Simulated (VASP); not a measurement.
A run of VASP 6.6.1 is set up as follows.

The input INCAR:

```
SYSTEM = MgZn3O4
PREC = Accurate
ENCUT = 600
EDIFF = 1E-6
ISMEAR = 0
SIGMA = 0.1
LREAL = .False.
LASPH = .True.
NELM = 120
ALGO = Normal
ISIF = 2
LWAVE = .False.
LCHARG = .True.
LELF = .True.
LVHAR = .True.
NBANDS = 41
GGA_COMPAT = .False.
```

Contents of KPOINTS:

```
Automatic mesh
0
Gamma
  6 6 6
  0 0 0
```

POSCAR

```
MgZn3O4
1.0
   -3.2575000000      0.0000000000      0.0000000000
    0.0000000000      5.6421555057      0.0000000000
    1.6287500000     -2.8210777528     -5.1787500000
Mg Zn O
1 3 4
Direct
    0.0000000000      0.3333333300      0.0000000000
    0.5000000000      0.8333333300      0.0000000000
    0.7500000000      0.4166666700      0.5000000000
    0.2500000000      0.9166666700      0.5000000000
    0.7500000000      0.0833333300      0.5000000000
    0.2500000000      0.5833333300      0.5000000000
    0.5000000000      0.1666666700      0.0000000000
    0.0000000000      0.6666666700      0.0000000000
```

Potentials or basis: VASP PAW LDA potentials, release 64 (Mg, Zn, O).

Command:

```console
$ cat potpaw_LDA.64/Mg/POTCAR potpaw_LDA.64/Zn/POTCAR potpaw_LDA.64/O/POTCAR > POTCAR
$ mpirun -np 1 vasp_std > vasp.out
```

Problem. Predict the largest force.

Solution. 0.307 eV/Å.

Problem. Predict the band gap on the k mesh.

Solution. 1.31 eV.

Forces on the atoms (eV/Å):
```
Mg   0.000 -0.215  0.000
Zn   0.000  0.203  0.000
Zn   0.000  0.001  0.013
Zn   0.000  0.001 -0.013
O    0.000  0.002 -0.307
O    0.000  0.002  0.307
O    0.000 -0.107  0.000
O    0.000  0.112  0.000
```

 A k mesh can miss the band edges.

Run time: the LDA single point behind this (8 atoms in its input) took 5.7 min (wall time) on one MPI rank of virtual AMD Turin. The host was shared with other jobs, which can slow a run.
